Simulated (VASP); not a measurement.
Input of a VASP 6.6.1 run:

INCAR

```
ALGO = Normal
EDIFF = 1E-7
ENCUT = 520
ISIF = 2
ISMEAR = -1
LASPH = T
LCHARG = F
LREAL = F
LWAVE = F
NBANDS = 30
NELM = 100
PREC = Accurate
SIGMA = 0.08
```

KPOINTS

```
k-points
0
Gamma
  10 10 5
```

Contents of POSCAR:

```
GaCo
1.0
    2.8780000000      0.0000000000      0.0000000000
    0.0000000000      2.8780000000      0.0000000000
    0.0000000000      0.0000000000      5.7560000000
Ga Co
2 2
Direct
    0.5000000000      0.5000000000      0.2500000000
    0.5000000000      0.5000000000      0.7500000000
    0.0000000000      0.0000000000      0.0000000000
    0.0000000000      0.0000000000      0.5000000000
```

Potentials or basis: VASP PAW LDA potentials, release 64 (Ga_d, Co).

Launch:

```sh
$ cat potpaw_LDA.64/Ga_d/POTCAR potpaw_LDA.64/Co/POTCAR > POTCAR
$ mpirun -np 1 vasp_std > vasp.out
```

Q: What does it give for the band gap on the k mesh?

A: Zero (bands 22 and 23 overlap by 0.47 eV).

Q: Predict the pressure.

A: -12.8 GPa.

Caveat: the cell stands under tension; the run has no spin polarisation. Spin polarisation is off, so any magnetic state and its effect on volume and gap are missing.

Time and hardware: the LDA single point behind this (4 atoms in its input) needed 62 s of wall time on one MPI rank of AMD EPYC 7R13 (Zen 3). The host was shared with other jobs, which can slow a run.
